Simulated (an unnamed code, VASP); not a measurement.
## Zn in VASP and in the unnamed code

```
Zn
1.0
     2.63581    0.00000    0.00000
     0.00000    5.09292    0.00000
     0.00000    0.00000   21.32630
Zn
6
Direct
  0.75000 0.75000 0.37512
  0.25000 0.25000 0.41080
  0.25000 0.75000 0.48216
  0.75000 0.25000 0.51784
  0.75000 0.75000 0.58920
  0.25000 0.25000 0.62488
```

Alike in both runs: task single point; functional PBE; k mesh 14 × 7 × 1; occupations fermi-dirac, width 0.1 eV; no spin polarisation.

|  | VASP | unnamed code |
| --- | --- | --- |
| version | VASP 6.6.1 | unnamed code |
| potentials or method | VASP PAW PBE potentials, release 64 (Zn) | PAW with the unnamed code's default frozen-core files, scalar-relativistic |
| plane-wave cutoff (eV) | 520 | 420 |
| valence electrons in the cell | 72 | 72 |

|  | VASP | unnamed code | unnamed code less VASP |
| --- | --- | --- | --- |
| rms of the force components (eV/Å) | 0.190 | 0.185 | -0.0052 |

Atom by atom the forces differ by 0.008 eV/Å (rms over components).

Time and hardware:

|  | VASP | unnamed code |
| --- | --- | --- |
| wall time | not given | 22 s |
| run on | 1 core | 2 threads |
| processor | Intel Xeon Platinum 8559C (Emerald Rapids) | Arm Neoverse V2 |
| launch command | `mpirun -np 1 vasp_std > vasp.out` | `dft run input.yaml --threads 2 --pin off --max-ram 4096MiB --backend cpu --events-out ev --progress --plain --runs-dir out` |

Each run was timed once on a shared host, so it is rough. A run may also have computed things that aren't shown. The unnamed code was a development build. These times show the scale of the cost.
